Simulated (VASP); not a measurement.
# Ni (Fm-3m) in VASP: single point with LDA

Aim: the single point of Ni with LDA.

Program: VASP 6.6.1. These are calculated values, not measurements. Logs are shortened: lines on timing, memory, paths and dates and some standing lists are left out, and cuts for length are marked.

## 1. The cell of the first run

It takes space group Fm-3m (No. 225, cubic). The conventional cell has a = 3.524 Å, b = 3.524 Å, c = 3.524 Å, α = 90.00°, β = 90.00°, γ = 90.00°. Ni (site symmetry m-3m) has 12 Ni at 2.49 Å within 3.3 Å.

## 2. Single point, LDA

File INCAR:

```
SYSTEM = Ni
PREC = Accurate
ENCUT = 520
EDIFF = 1E-6
ISMEAR = -1
SIGMA = 0.1
LREAL = .False.
LASPH = .True.
NELM = 60
ALGO = Normal
ISIF = 2
LWAVE = .False.
LCHARG = .False.
GGA = CA
NBANDS = 28
```

File KPOINTS:

```
Automatic mesh
0
Gamma
  12 9 6
  0 0 0
```

File POSCAR:

```
Ni
1.0
    0.0000000000      1.7619350000      1.7619350000
   -3.5238700000      0.0000000000      0.0000000000
    0.0000000000     -3.5238700000      3.5238700000
Ni
4
Direct
    0.0000000000      0.0000000000      0.0000000000
    0.0000000000      0.0000000000      0.5000000000
    0.5000000000      0.5000000000      0.2500000000
    0.5000000000      0.5000000000      0.7500000000
```

Potentials or basis: VASP PAW LDA potentials, release 64 (Ni).

On the command line:

```bash
cat potpaw_LDA.64/Ni/POTCAR > POTCAR
mpirun -np 1 vasp_std > vasp.out
```

OUTCAR:

```text
SYSTEM = Ni
   PREC = Accurate
   ENCUT = 520
   EDIFF = 1E-6
   ISMEAR = -1
   LREAL = .False.
   LASPH = .True.
   NELM = 60
   ISIF = 2
   GGA = CA

 ion  position               nearest neighbor table
   1  0.000  0.000  0.000-   2 2.49   3 2.49   4 2.49   2 2.49   3 2.49   4 2.49   3 2.49   4 2.49
                             3 2.49   4 2.49
   2  0.000  0.000  0.500-   1 2.49   3 2.49   4 2.49   1 2.49   3 2.49   4 2.49   3 2.49   4 2.49
                             3 2.49   4 2.49
   3  0.500  0.500  0.250-   1 2.49   2 2.49   4 2.49   4 2.49   1 2.49   2 2.49   1 2.49   2 2.49
                             1 2.49   2 2.49
   4  0.500  0.500  0.750-   1 2.49   2 2.49   3 2.49   3 2.49   1 2.49   2 2.49   1 2.49   2 2.49
                             1 2.49   2 2.49

  LATTYP: Found a simple orthorhombic cell.
 ALAT       =     2.4917523730
 B/A-ratio  =     1.4142135624
 C/A-ratio  =     2.0000000000

  Lattice vectors:

 A1 = (   0.0000000000,   1.7619350000,   1.7619350000)
 A2 = (  -3.5238700000,   0.0000000000,   0.0000000000)
 A3 = (   0.0000000000,  -3.5238700000,   3.5238700000)

Analysis of symmetry for initial positions (statically):
=====================================================================
 Subroutine PRICEL returns following result:

  LATTYP: Found a face centered cubic cell.
 ALAT       =     3.5238700000

  Lattice vectors:

 A1 = (  -1.7619350000,  -1.7619350000,   0.0000000000)
 A2 = (   0.0000000000,  -1.7619350000,   1.7619350000)
 A3 = (  -1.7619350000,   0.0000000000,   1.7619350000)

   4 primitive cells build up your supercell.

 Routine SETGRP: Setting up the symmetry group for a
 simple orthorhombic supercell.

 Subroutine GETGRP returns: Found  8 space group operations
 (whereof  8 operations were pure point group operations)
 out of a pool of  8 trial point group operations.

The static configuration has the point symmetry D_2h.

Analysis of symmetry for dynamics (positions and initial velocities):
=====================================================================
 Subroutine PRICEL returns following result:

  LATTYP: Found a face centered cubic cell.
 ALAT       =     3.5238700000

  Lattice vectors:

 A1 = (  -1.7619350000,  -1.7619350000,   0.0000000000)
 A2 = (   0.0000000000,  -1.7619350000,   1.7619350000)
 A3 = (  -1.7619350000,   0.0000000000,   1.7619350000)

   4 primitive cells build up your supercell.

 Routine SETGRP: Setting up the symmetry group for a
 simple orthorhombic supercell.

 Subroutine GETGRP returns: Found  8 space group operations
 (whereof  8 operations were pure point group operations)
 out of a pool of  8 trial point group operations.

The dynamic configuration has the point symmetry D_2h.

 Subroutine INISYM returns: Found  8 space group operations
 (whereof  8 operations are pure point group operations),
 and found     4 'primitive' translations

----------------------------------------------------------------------------------------

                                     Primitive cell

  volume of cell :      10.9396

  direct lattice vectors                    reciprocal lattice vectors
    -1.761935000 -1.761935000  0.000000000    -0.283778914 -0.283778914 -0.283778914
     0.000000000 -1.761935000  1.761935000     0.283778914 -0.283778914  0.283778914
    -1.761935000  0.000000000  1.761935000    -0.283778914  0.283778914  0.283778914

  length of vectors
     2.491752373  2.491752373  2.491752373     0.491519496  0.491519496  0.491519496

  position of ions in fractional coordinates (direct lattice)
     0.000000000  0.000000000  0.000000000

  ion indices of the primitive-cell ions
   primitive index   ion index
                 1           1

----------------------------------------------------------------------------------------

 KPOINTS: Automatic mesh

Automatic generation of k-mesh.
 Grid dimensions read from file:
 generate k-points for:   12    9    6

 Generating k-lattice:

  Cartesian coordinates                     Fractional coordinates (reciprocal lattice)
     0.000000000  0.023648243  0.023648243     0.083333333  0.000000000  0.000000000
    -0.031530990  0.000000000  0.000000000     0.000000000  0.111111111  0.000000000
     0.000000000 -0.023648243  0.023648243     0.000000000  0.000000000  0.166666667

  Length of vectors
     0.033443666  0.031530990  0.033443666

  Shift w.r.t. Gamma in fractional coordinates (k-lattice)
     0.000000000  0.000000000  0.000000000

 Subroutine IBZKPT returns following result:
 ===========================================

 Found    140 irreducible k-points:

 Following reciprocal coordinates:
            Coordinates               Weight
  0.000000  0.000000  0.000000      1.000000
  0.083333  0.000000  0.000000      2.000000
  0.166667  0.000000  0.000000      2.000000
  0.250000  0.000000  0.000000      2.000000
  0.333333  0.000000  0.000000      2.000000
  0.416667  0.000000  0.000000      2.000000
[... 16 lines left out ...]
  0.083333  0.333333  0.000000      4.000000
  0.166667  0.333333  0.000000      4.000000
 [... further k-points ...]
   k-points           NKPTS =    140   k-points in BZ     NKDIM =    140   number of bands    NBANDS=     28
   number of dos      NEDOS =    301   number of ions     NIONS =      4
   total plane-waves  NPLWV =  22400
   dimension x,y,z NGX =    20 NGY =   28 NGZ =   40
   dimension x,y,z NGXF=    40 NGYF=   56 NGZF=   80
   ions per type =               4
   NGX,Y,Z   is equivalent  to a cutoff of  13.34, 13.21, 13.34 a.u.
   NGXF,Y,Z  is equivalent  to a cutoff of  26.69, 26.42, 26.69 a.u.
 SYSTEM =  Ni
   PREC   = accura    normal or accurate (medium, high low for compatibility)
   ISTART =      0    job   : 0-new  1-cont  2-samecut
   ICHARG =      2    charge: 1-file 2-atom 10-const
   ISPIN  =      1    spin polarized calculation?
   LNONCOLLINEAR =      F non collinear calculations
   LSORBIT =      F    spin-orbit coupling
   LASPH  =      T    aspherical Exc in radial PAW
   ENCUT  =  520.0 eV  38.22 Ry    6.18 a.u.   4.63  6.55  9.27*2*pi/ulx,y,z
   NELM   =     60;   NELMIN=  2; NELMDL= -5     # of ELM steps
   EDIFF  = 0.1E-05   stopping-criterion for ELM
   LREAL  =      F    real-space projection
   EDIFFG = 0.1E-04   stopping-criterion for IOM
   NSW    =      0    number of steps for IOM
   IBRION =     -1    ionic relax: 0-MD 1-quasi-New 2-CG
   NFREE  =      0    steps in history (QN), initial steepest desc. (CG)
   ISIF   =      2    stress and relaxation
   ISYM   =      2    0-nonsym 1-usesym 2-fastsym
   POTIM  = 0.5000    time-step for ionic-motion
   TEBEG  =    0.0;   TEEND  =   0.0 temperature during run
   PSTRESS=    0.0 pullay stress
   NELECT =      40.0000    total number of electrons
   NUPDOWN=      -1.0000    fix difference up-down
   EMIN   =  10.00;   EMAX   =-10.00  energy-range for DOS
   EFERMI =   0.00;   METHOD = LEGACY
   ISMEAR =    -1;   SIGMA  =   0.10  broadening in eV -4-tet -1-fermi 0-gaus
   EFERMI_NEDOS =   21; number of points for ismear=-14 and -15
   IALGO  =     38    algorithm
   IMIX   =      4    mixing-type and parameters
     AMIX     =   0.40;   BMIX     =  1.00
     AMIX_MAG =   1.60;   BMIX_MAG =  1.00
  volume/ion in A,a.u.               =      10.94        73.82
  Fermi-wavevector in a.u.,A,eV,Ry     =   1.588821  3.002436 34.345893  2.524352
  Thomas-Fermi vector in A             =   2.687765
   LORBIT       =      0    0 simple, 1 ext, 2 COOP (PROOUT), +10 PAW based schemes
   GGA     = CA    functional components
   LHFCALC =     F    Hartree Fock is set to
   AEXX    =    0.0000 exact exchange contribution
   IVDW    =     0    specifies the selected vdW correction
   LEPSILON=     F    determine dielectric tensor
   LRPA    =     F    only Hartree local field effects (RPA)
 non-spin polarized calculation
  energy-cutoff  :      520.00
  volume of cell :       43.76
 maximum number of plane-waves:      1196
 NGX is ok and might be reduce to    20
   NGX =  9   NGY = 13   NGZ = 19

 number of electron      39.9999978 magnetization

 Free energy of the ion-electron system (eV)
  ---------------------------------------------------
  ext. energy  EPLUGINS =         0.00000000
  ---------------------------------------------------
  free energy    TOTEN  =       -26.13872649 eV

  energy without entropy =      -25.78967972  energy(sigma->0) =      -25.96420311

 E-fermi :   8.8190     XC(G=0): -13.5790

 val. band max:        8.8179428971   @ k =   0.0000   0.3333   0.1667
 cond. band min:       8.8220258410   @ k =   0.0000   0.3333   0.5000
 fundamental gap:      0.0040829439
 Fermi energy:         8.8189937711

 k-point     1 :       0.0000    0.0000    0.0000
  band No.  band energies     occupation
      1       0.0220      2.00000
      2       4.5635      2.00000
      3       4.8964      2.00000
      4       4.8964      2.00000
      5       5.1209      2.00000
      6       6.2541      2.00000
[... 20 lines left out ...]
     27      20.5645      0.00000
     28      21.8985      0.00000

 k-point     2 :       0.0833    0.0000    0.0000
  band No.  band energies     occupation
      1       0.2024      2.00000
      2       4.6585      2.00000
      3       4.9679      2.00000
      4       4.9679      2.00000
      5       5.1805      2.00000
      6       6.1450      2.00000
[... 20 lines left out ...]
     27      20.7016      0.00000
     28      21.9762      0.00000

 k-point     3 :       0.1667    0.0000    0.0000
  band No.  band energies     occupation
      1       0.7329      2.00000
      2       4.9189      2.00000
      3       5.0451      2.00000
      4       5.0451      2.00000
      5       5.3459      2.00000
      6       5.8888      2.00000
[... 20 lines left out ...]
     27      21.1024      0.00000
     28      21.1024      0.00000

 k-point     4 :       0.2500    0.0000    0.0000
  band No.  band energies     occupation
      1       1.5781      2.00000
      2       4.9415      2.00000
      3       4.9415      2.00000
      4       5.2803      2.00000
      5       5.5674      2.00000
      6       5.5979      2.00000
[... 578 lines left out ...]
     27      24.6492      0.00000
     28      25.8238      0.00000

 k-point    23 :       0.0833    0.3333    0.0000
  band No.  band energies     occupation
      1       1.5783      2.00000
      2       4.3230      2.00000
      3       4.6020      2.00000
      4       4.6020      2.00000
      5       5.5902      2.00000
      6       6.4564      2.00000
[... 20 lines left out ...]
     27      23.8291      0.00000
     28      24.8790      0.00000

 k-point    24 :       0.1667    0.3333    0.0000
  band No.  band energies     occupation
      1       2.0478      2.00000
      2       4.6210      2.00000
      3       4.8945      2.00000
      4       4.8945      2.00000
      5       5.7296      2.00000
      6       6.3757      2.00000
[... 20 lines left out ...]
     27      20.9448      0.00000
     28      24.9915      0.00000

 [... further k-points ...]
[... 5 lines left out ...]
  --------------------------------------------------------------------------------------
  -------------------------------------------------------------------------------------
  Total       -4.9291515     -4.9706541     -4.9706541     -0.0000000     -0.0000030     -0.0000000
  in kB     -180.4775183   -181.9971076   -181.9971076     -0.0000000     -0.0001116     -0.0000000
  external PRESSURE =    -181.4905778 kB  Pullay stress =       0.0000000 kB

 VOLUME and BASIS-vectors are now :
 -----------------------------------------------------------------------------
  energy-cutoff  :      520.00
  volume of cell :       43.76
      direct lattice vectors                 reciprocal lattice vectors
     0.000000000  1.761935000  1.761935000     0.000000000  0.283778914  0.283778914
    -3.523870000  0.000000000  0.000000000    -0.283778914  0.000000000  0.000000000
     0.000000000 -3.523870000  3.523870000     0.000000000 -0.141889457  0.141889457

 POSITION                                       TOTAL-FORCE (eV/Angst)
 -----------------------------------------------------------------------------------
      0.00000      0.00000      0.00000         0.000000     -0.000000      0.000000
      0.00000     -1.76194      1.76194         0.000000      0.000000     -0.000000
     -1.76194      0.00000      1.76194         0.000000      0.000000     -0.000000
     -1.76194     -1.76193      3.52387        -0.000000     -0.000000      0.000000
 -----------------------------------------------------------------------------------
    total drift:                               -0.000000      0.000000     -0.000000

  FREE ENERGIE OF THE ION-ELECTRON SYSTEM (eV)
  ---------------------------------------------------
  free  energy   TOTEN  =       -26.1387264915 eV

  energy  without entropy=      -25.7896797250  energy(sigma->0) =      -25.96420311
```

Wall time 1.8 min (1 thread of Intel Xeon 6975P-C, shared host); peak memory 0.23 GiB.

What came out:

| Quantity | Value |
| --- | --- |
| Free energy | -26.1387 eV |
| Pressure | -18.1 GPa |
| Band gap on the k mesh | zero (band 20 reaches 8.96 eV, above the bottom of band 21 at 8.61 eV) |

Levels at points of the mesh, in eV from the Fermi level:
| k point | band 16 | band 17 | band 18 | band 19 | band 20 | band 21 | band 22 | band 23 | band 24 | band 25 |
| --- | --- | --- | --- | --- | --- | --- | --- | --- | --- | --- |
| (0.00, 0.00, 0.00) | -0.81 | -0.76 | -0.76 | -0.04 | 0.14 | 0.14 | 1.43 | 1.43 | 2.60 | 9.50 |
| (0.50, 0.00, 0.00) | -0.04 | 0.14 | 0.14 | 0.14 | 0.14 | 1.43 | 1.43 | 2.60 | 2.60 | 9.50 |
| (0.00, 0.00, 0.50) | -1.04 | -0.60 | -0.60 | -0.55 | -0.55 | -0.12 | -0.12 | 5.97 | 5.97 | 7.53 |
| (0.50, 0.00, 0.50) | -0.43 | -0.25 | -0.25 | -0.25 | -0.25 | 1.86 | 1.86 | 1.86 | 1.86 | 12.91 |

Caveat: the run has no spin polarisation. Spin polarisation is off, so any magnetic state and its effect on volume and gap are missing.
